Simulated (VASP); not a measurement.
A run of VASP 6.6.1 is set up as follows.

Contents of INCAR:

```
SYSTEM = Ga3Sb
PREC = Accurate
ENCUT = 520
EDIFF = 1E-6
ISMEAR = 0
SIGMA = 0.1
LREAL = .False.
LASPH = .True.
NELM = 60
ALGO = Fast
ISIF = 2
LWAVE = .False.
LCHARG = .False.
GGA = PS
NBANDS = 30
```

KPOINTS

```
Automatic mesh
0
Gamma
  8 8 8
  0 0 0
```

Contents of POSCAR:

```
Ga3Sb
1.0
   -2.1587990000      2.1587990000      4.7604840000
    2.1587990000     -2.1587990000      4.7604840000
    2.1587990000      2.1587990000     -4.7604840000
Ga Sb
3 1
Direct
    0.7500000000      0.2500000000      0.5000000000
    0.2500000000      0.7500000000      0.5000000000
    0.5000000000      0.5000000000      0.0000000000
    0.0000000000      0.0000000000      0.0000000000
```

Potentials or basis: VASP PAW PBE potentials, release 64 (Ga_d, Sb).

Run with:

```sh
$ cat potpaw_PBE.64/Ga_d/POTCAR potpaw_PBE.64/Sb/POTCAR > POTCAR
$ mpirun -np 1 vasp_std > vasp.out
```

(1) What does it give for the pressure?

(2) Predict the band gap on the k mesh.

Results:

(1) -3.4 GPa.

(2) zero (bands 22 and 23 overlap by 4.43 eV).

Caveat: the cell stands under tension; the PAW data sets were made with another functional, which shifts forces and pressure a little; spin-orbit coupling is left out, which moves the levels of the heavy elements.

The PBEsol single point behind this (4 atoms in its input) took 6.5 min on one MPI rank of Intel Xeon Platinum 8259CL (Skylake/Cascade Lake). The host was shared with other jobs, which can slow a run.
